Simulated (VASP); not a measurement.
Set up this calculation in VASP 6.6.1, as the native input.

- Task: single point
- Functional: PBE
- Potentials or basis: VASP PAW PBE potentials, release 64 (Cs_sv, Pb_d, Cl)
- Cutoff: 520 eV
- k mesh: 4 × 4 × 4
- Occupations: gaussian, width 0.01 eV
- Spin: no spin polarisation
- Dipole correction: no
- Further INCAR settings: ALGO = Normal; EDIFF = 1e-06; NBANDS = 30

The structure of CsPbCl3 lies in POSCAR:

```
CsPbCl3
1.0
    5.5981803610      0.0000000000      0.0000000000
    0.0000000000      5.5981803610      0.0000000000
    0.0000000000      0.0000000000      5.5981803610
Cs Pb Cl
1 1 3
Direct
    0.0000000000      0.0000000000      0.0000000000
    0.5000000000      0.5000000000      0.5000000000
    0.5000000000      0.5000000000      0.0000000000
    0.0000000000      0.5000000000      0.5000000000
    0.5000000000      0.0000000000      0.5000000000
```

These files were run (other wordings do the same):

INCAR

```
ALGO = Normal
EDIFF = 1E-6
ENCUT = 520
GGA = PE
ISIF = 2
ISMEAR = 0
LASPH = T
LCHARG = T
LELF = T
LREAL = F
LVHAR = T
LWAVE = F
NBANDS = 30
NELM = 60
PREC = Accurate
SIGMA = 0.01
```

KPOINTS

```
k-points
0
Gamma
  4 4 4
```

Potentials or basis: VASP PAW PBE potentials, release 64 (Cs_sv, Pb_d, Cl).

Command:

```console
$ cat potpaw_PBE.64/Cs_sv/POTCAR potpaw_PBE.64/Pb_d/POTCAR potpaw_PBE.64/Cl/POTCAR > POTCAR
$ mpirun -np 1 vasp_std > vasp.out
```

It gave:

The pressure is 1.9 GPa. The band gap on the k mesh is 1.92 eV.

Caveat: spin-orbit coupling is left out, which moves the levels of the heavy elements.

Run time: 46 s on 1 thread of Intel(R) Xeon(R) Platinum 8488C (Sapphire Rapids), on a shared host, peak memory 0.27 GiB.
